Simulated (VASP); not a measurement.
# AgI (F-43m) in VASP: settings compared

Aim: see how the results for AgI move with the level of theory and the settings. Levels: PBEsol+D3(BJ), PBEsol+D4, PBEsol. Tasks: single point.

Program: VASP 6.6.1. These are calculated values, not measurements. Logs are shortened: lines on timing, memory, paths and dates and some standing lists are left out, and cuts for length are marked.

## 1. The cell of the first run

The structure is cubic, space group F-43m (No. 216). The conventional cell has a = 6.358 Å, b = 6.358 Å, c = 6.358 Å, α = 90.00°, β = 90.00°, γ = 90.00°. I (site symmetry -43m) has 4 Ag at 2.75 Å within 3.6 Å. Ag (site symmetry -43m) has 4 I at 2.75 Å within 3.6 Å.

## 2. Single point, PBEsol+D3(BJ)

The input, INCAR:

```
SYSTEM = AgI
PREC     = Accurate       ! precision mode
ENCUT    = 500            ! plane-wave cutoff, eV
EDIFF    = 1E-6           ! SCF threshold, eV
ISMEAR   = -1             ! smearing method
SIGMA    = 0.05           ! smearing width, eV
LREAL    = .FALSE.        ! projectors in reciprocal space
LASPH    = .TRUE.         ! aspherical terms in the spheres
NELM     = 120            ! most SCF steps
ALGO     = Normal         ! electronic algorithm
ISIF     = 2              ! what is computed and relaxed
LWAVE    = .FALSE.        ! write WAVECAR
LCHARG   = .FALSE.        ! write CHGCAR
GGA      = PS             ! functional
IVDW     = 12             ! dispersion correction
NBANDS   = 16             ! bands
GGA_COMPAT= .FALSE.
```

The input, KPOINTS:

```
regular mesh
0
G
  7 7 7
  0 0 0
```

The input, POSCAR:

```
AgI
1.0
    0.0000000000      3.1791554369      3.1791554369
    3.1791554369      0.0000000000      3.1791554369
    3.1791554369      3.1791554369      0.0000000000
I Ag
1 1
Direct
    0.7500000000      0.7500000000      0.7500000000
    0.0000000000      0.0000000000      0.0000000000
```

Potentials or basis: VASP PAW PBE potentials, release 64 (I, Ag).

The run is started by

```
$ cat potpaw_PBE.64/I/POTCAR potpaw_PBE.64/Ag/POTCAR > POTCAR
$ mpirun -np 1 vasp_std > vasp.out
```

OUTCAR:

```text
SYSTEM = AgI
   PREC = Accurate
   ENCUT = 500
   EDIFF = 1E-6
   ISMEAR = -1
   LREAL = .FALSE.
   LASPH = .TRUE.
   NELM = 120
   ISIF = 2
   GGA = PS
   IVDW = 12
 IVDW          = 12

 ion  position               nearest neighbor table
   1  0.750  0.750  0.750-   2 2.75   2 2.75   2 2.75   2 2.75
   2  0.000  0.000  0.000-   1 2.75   1 2.75   1 2.75   1 2.75

  LATTYP: Found a face centered cubic cell.
 ALAT       =     6.3583108738

  Lattice vectors:

 A1 = (   0.0000000000,   3.1791554369,   3.1791554369)
 A2 = (   3.1791554369,   0.0000000000,   3.1791554369)
 A3 = (   3.1791554369,   3.1791554369,   0.0000000000)

Analysis of symmetry for initial positions (statically):
=====================================================================
 Subroutine PRICEL returns:
 Original cell was already a primitive cell.

 Routine SETGRP: Setting up the symmetry group for a
 face centered cubic supercell.

 Subroutine GETGRP returns: Found 24 space group operations
 (whereof 24 operations were pure point group operations)
 out of a pool of 48 trial point group operations.

The static configuration has the point symmetry T_d .

Analysis of symmetry for dynamics (positions and initial velocities):
=====================================================================
 Subroutine PRICEL returns:
 Original cell was already a primitive cell.

 Routine SETGRP: Setting up the symmetry group for a
 face centered cubic supercell.

 Subroutine GETGRP returns: Found 24 space group operations
 (whereof 24 operations were pure point group operations)
 out of a pool of 48 trial point group operations.

The dynamic configuration has the point symmetry T_d .

 Subroutine INISYM returns: Found 24 space group operations
 (whereof 24 operations are pure point group operations),
 and found     1 'primitive' translations

----------------------------------------------------------------------------------------

                                     Primitive cell

  volume of cell :      64.2636

  direct lattice vectors                    reciprocal lattice vectors
     0.000000000  3.179155437  3.179155437    -0.157274474  0.157274474  0.157274474
     3.179155437  0.000000000  3.179155437     0.157274474 -0.157274474  0.157274474
     3.179155437  3.179155437  0.000000000     0.157274474  0.157274474 -0.157274474

  length of vectors
     4.496004736  4.496004736  4.496004736     0.272407380  0.272407380  0.272407380

[... 74 lines left out ...]
   NELM   =    120;   NELMIN=  2; NELMDL= -5     # of ELM steps
   EDIFF  = 0.1E-05   stopping-criterion for ELM
   LREAL  =      F    real-space projection
   EDIFFG = 0.1E-04   stopping-criterion for IOM
   NSW    =      0    number of steps for IOM
   IBRION =     -1    ionic relax: 0-MD 1-quasi-New 2-CG
   NFREE  =      0    steps in history (QN), initial steepest desc. (CG)
   ISIF   =      2    stress and relaxation
   ISYM   =      2    0-nonsym 1-usesym 2-fastsym
   POTIM  = 0.5000    time-step for ionic-motion
   TEBEG  =    0.0;   TEEND  =   0.0 temperature during run
   PSTRESS=    0.0 pullay stress
   NELECT =      18.0000    total number of electrons
   NUPDOWN=      -1.0000    fix difference up-down
   EMIN   =  10.00;   EMAX   =-10.00  energy-range for DOS
   EFERMI =   0.00;   METHOD = LEGACY
   ISMEAR =    -1;   SIGMA  =   0.05  broadening in eV -4-tet -1-fermi 0-gaus
   EFERMI_NEDOS =   21; number of points for ismear=-14 and -15
   IALGO  =     38    algorithm
   IMIX   =      4    mixing-type and parameters
     AMIX     =   0.40;   BMIX     =  1.00
     AMIX_MAG =   1.60;   BMIX_MAG =  1.00
  volume/ion in A,a.u.               =      32.13       216.84
  Fermi-wavevector in a.u.,A,eV,Ry     =   1.071134  2.024150 15.610353  1.147329
  Thomas-Fermi vector in A             =   2.206865
   LORBIT       =      0    0 simple, 1 ext, 2 COOP (PROOUT), +10 PAW based schemes
   GGA     = PS    functional components
   LHFCALC =     F    Hartree Fock is set to
   AEXX    =    0.0000 exact exchange contribution
   IVDW    =    12    specifies the selected vdW correction
   LEPSILON=     F    determine dielectric tensor
   LRPA    =     F    only Hartree local field effects (RPA)
 non-spin polarized calculation
  energy-cutoff  :      500.00
  volume of cell :       64.26
 maximum number of plane-waves:      1647
 NGX is ok and might be reduce to    36
   NGX = 17   NGY = 17   NGZ = 17

 number of electron      18.0000002 magnetization

 Free energy of the ion-electron system (eV)
  ---------------------------------------------------
  ext. energy  EPLUGINS =         0.00000000
  ---------------------------------------------------
  free energy    TOTEN  =        -5.44099183 eV

  energy without entropy =       -5.44099173  energy(sigma->0) =       -5.44099178

 E-fermi :   4.3753     XC(G=0):  -8.9367

 val. band max:        3.7436133555   @ k =   0.0000   0.0000   0.0000
 cond. band min:       4.9416917299   @ k =   0.0000   0.0000   0.0000
 fundamental gap:      1.1980783744
 Fermi energy:         4.3752832262

 k-point     1 :       0.0000    0.0000    0.0000
  band No.  band energies     occupation
      1      -9.4773      2.00000
      2      -0.8999      2.00000
      3      -0.8999      2.00000
      4      -0.8999      2.00000
      5       0.3590      2.00000
      6       0.3590      2.00000
[... 357 lines left out ...]
      3      -0.6052      2.00000
      4      -0.3566      2.00000
      5       0.2792      2.00000
      6       0.4888      2.00000
[... 8 lines left out ...]
     15      14.4753      0.00000
     16      16.3125      0.00000

------------------------ aborting loop because EDIFF is reached ----------------------------------------

 Edisp (eV)   -0.66817

 E8    (eV) :    -0.4465

  FORCE on cell =-STRESS in cart. coord.  units (eV):
  Direction    XX          YY          ZZ          XY          YZ          ZX
  --------------------------------------------------------------------------------------
  -------------------------------------------------------------------------------------
  Total      -0.02191    -0.02191    -0.02191    -0.00000    -0.00000     0.00000
  in kB      -0.54628    -0.54628    -0.54628    -0.00000    -0.00000     0.00000
  external pressure =       -0.55 kB  Pullay stress =        0.00 kB

 VOLUME and BASIS-vectors are now :
 -----------------------------------------------------------------------------
  energy-cutoff  :      500.00
  volume of cell :       64.26
      direct lattice vectors                 reciprocal lattice vectors
     0.000000000  3.179155437  3.179155437    -0.157274474  0.157274474  0.157274474
     3.179155437  0.000000000  3.179155437     0.157274474 -0.157274474  0.157274474
     3.179155437  3.179155437  0.000000000     0.157274474  0.157274474 -0.157274474

 POSITION                                       TOTAL-FORCE (eV/Angst)
 -----------------------------------------------------------------------------------
      4.76873      4.76873      4.76873        -0.000000     -0.000000     -0.000000
      0.00000      0.00000      0.00000         0.000000      0.000000      0.000000
 -----------------------------------------------------------------------------------
    total drift:                                0.000000      0.000000      0.000000

  FREE ENERGIE OF THE ION-ELECTRON SYSTEM (eV)
  ---------------------------------------------------
  free  energy   TOTEN  =        -6.1091643875 eV

  energy  without entropy=       -6.1091642942  energy(sigma->0) =       -6.10916434
```

OSZICAR:

```text
N       E                     dE             d eps       ncg     rms          rms(c)
DAV:   1     0.849240124847E+02    0.84924E+02   -0.77554E+03   656   0.929E+02
DAV:   2    -0.249945052229E+01   -0.87423E+02   -0.81682E+02   784   0.192E+02
DAV:   3    -0.553489894035E+01   -0.30354E+01   -0.30293E+01   816   0.368E+01
DAV:   4    -0.558187286189E+01   -0.46974E-01   -0.46972E-01   968   0.421E+00
DAV:   5    -0.558198333842E+01   -0.11048E-03   -0.11048E-03   824   0.199E-01    0.618E+00
DAV:   6    -0.544536387603E+01    0.13662E+00   -0.42425E-01   712   0.884E+00    0.458E+00
DAV:   7    -0.544241739784E+01    0.29465E-02   -0.44479E-02   712   0.131E+00    0.207E+00
DAV:   8    -0.544088573760E+01    0.15317E-02   -0.19374E-03   792   0.351E-01    0.268E-01
DAV:   9    -0.544093834147E+01   -0.52604E-04   -0.30227E-04   784   0.211E-01    0.405E-02
DAV:  10    -0.544096675311E+01   -0.28412E-04   -0.21477E-05   840   0.345E-02    0.191E-02
DAV:  11    -0.544099183735E+01   -0.25084E-04   -0.27135E-05   720   0.318E-02    0.658E-03
DAV:  12    -0.544099182733E+01    0.10022E-07   -0.58389E-07   624   0.810E-03
   1 F= -.61091644E+01 E0= -.61091643E+01  d E =-.933416E-07
```

stdout:

```text
POSCAR found type information on POSCAR I Ag
 POSCAR found :  2 types and       2 ions
 scaLAPACK will be used
 -----------------------------------------------------------------------------
|                                                                             |
|                                                                             |
|     You enforced a specific xc type in the INCAR file but a different       |
|     I HOPE YOU KNOW WHAT YOU ARE DOING!                                     |
|                                                                             |
 -----------------------------------------------------------------------------

 LDA part: xc-table for (Slater+PW92), standard interpolation
 POSCAR, INCAR and KPOINTS ok, starting setup
 FFT: planning ... GRIDC
 FFT: planning ... GRID_SOFT
 FFT: planning ... GRID
 WAVECAR not read
 entering main loop
```

Wall time 29 s (1 thread of Intel Xeon 8259CL, shared host); peak memory 0.22 GiB.

Results:

| Property | Result |
| --- | --- |
| Free energy | -6.1092 eV |
| Pressure | -0.1 GPa |
| Band gap on the k mesh | 1.20 eV |
| Dispersion energy per atom | -0.334 eV |

Caveat: the PAW data sets were made with another functional, which shifts forces and pressure a little; spin-orbit coupling is left out, which moves the levels of the heavy elements.

## 3. Single point, PBEsol+D4

This run uses another cell than the first one, of 32.65 Å³/atom.

The input, INCAR:

```
PREC = Accurate ; ENCUT = 500
EDIFF = 1E-6 ; ISMEAR = -1
SIGMA = 0.05 ; LREAL = F
LASPH = T ; NELM = 120
ALGO = Normal ; ISIF = 2
LWAVE = F ; LCHARG = F
GGA = PS ; IVDW = 13
NBANDS = 16 ; GGA_COMPAT = F
```

The input, KPOINTS:

```
regular mesh
0
Gamma
  7 7 7
```

The input, POSCAR:

```
AgI
1.0
    0.0000000000      3.1960867038      3.1960867038
    3.1960867038      0.0000000000      3.1960867038
    3.1960867038      3.1960867038      0.0000000000
I Ag
1 1
Direct
    0.7500000000      0.7500000000      0.7500000000
    0.0000000000      0.0000000000      0.0000000000
```

Potentials or basis: VASP PAW PBE potentials, release 64 (I, Ag).

The run is started by

```
$ cat potpaw_PBE.64/I/POTCAR potpaw_PBE.64/Ag/POTCAR > POTCAR
$ mpirun -np 1 vasp_std > vasp.out
```

Run time: 41 s. Hardware: 1 thread of Intel Xeon 8259CL, shared host; peak memory 0.21 GiB.

It converged, with:

| Property | Result |
| --- | --- |
| Free energy | -5.8909 eV |
| Pressure | -0.1 GPa |
| Band gap on the k mesh | 1.20 eV |
| Dispersion energy per atom | -0.221 eV |

Levels at points of the mesh, in eV from the valence-band top:
```csv
k point,band 7,band 8,band 9,band 10,band 11,band 12
"(0.00, 0.00, 0.00)",0.00,0.00,0.00,1.20,5.58,5.58
```

Caveat: the PAW data sets were made with another functional, which shifts forces and pressure a little; spin-orbit coupling is left out, which moves the levels of the heavy elements. Expect the measured gap to be larger: semilocal functionals such as PBEsol lack the derivative discontinuity.

## 4. Single point, PBEsol

This run uses another cell than the first one, of 33.22 Å³/atom.

The input, INCAR:

```
PREC = Accurate ; ENCUT = 500
EDIFF = 1E-6 ; ISMEAR = -1
SIGMA = 0.05 ; LREAL = False
LASPH = True ; NELM = 120
ALGO = Normal ; ISIF = 2
LWAVE = False ; LCHARG = True
GGA = PS ; LELF = True
LVHAR = True ; NBANDS = 16
GGA_COMPAT = False
```

KPOINTS is that of step 3.

The input, POSCAR:

```
AgI
1.0
    0.0000000000      3.2147778690      3.2147778690
    3.2147778690      0.0000000000      3.2147778690
    3.2147778690      3.2147778690      0.0000000000
I Ag
1 1
Direct
    0.7500000000      0.7500000000      0.7500000000
    0.0000000000      0.0000000000      0.0000000000
```

The run is started by

```
$ cat potpaw_PBE.64/I/POTCAR potpaw_PBE.64/Ag/POTCAR > POTCAR
$ mpirun -np 1 vasp_std > vasp.out
```

Run time: 31 s. Hardware: 1 thread of Intel Xeon 8259CL, shared host; peak memory 0.21 GiB.

It converged, with:

```
Free energy            : -5.4539 eV
Pressure               : 0.3 GPa
Band gap on the k mesh : 1.20 eV
```

Levels at points of the mesh, in eV from the valence-band top:
| k point | band 7 | band 8 | band 9 | band 10 | band 11 | band 12 |
| --- | --- | --- | --- | --- | --- | --- |
| (0.00, 0.00, 0.00) | 0.00 | 0.00 | 0.00 | 1.20 | 5.61 | 5.61 |

Caveat: the PAW data sets were made with another functional, which shifts forces and pressure a little; spin-orbit coupling is left out, which moves the levels of the heavy elements.

## 5. Summary

| level | cell | gap on the mesh (eV) | pressure (GPa) |
| --- | --- | --- | --- |
| PBEsol+D3(BJ) | a = 4.496 Å, angles 60.0°, 2 atoms | 1.20 | -0.1 |
| PBEsol+D4 | a = 4.520 Å, angles 60.0°, 2 atoms | 1.20 | -0.1 |
| PBEsol | a = 4.546 Å, angles 60.0°, 2 atoms | 1.20 | 0.3 |

Alike in all rows: task single point; potentials or basis VASP PAW PBE potentials, release 64 (I, Ag); no spin polarisation; k mesh 7 × 7 × 7; cutoff (eV) 500; smearing fermi-dirac 0.05 eV.

Caveats: the PAW data sets were made with another functional, which shifts forces and pressure a little; spin-orbit coupling is left out, which moves the levels of the heavy elements.

Total energies depend on the potentials used, so only differences within one code and one set of settings carry meaning.
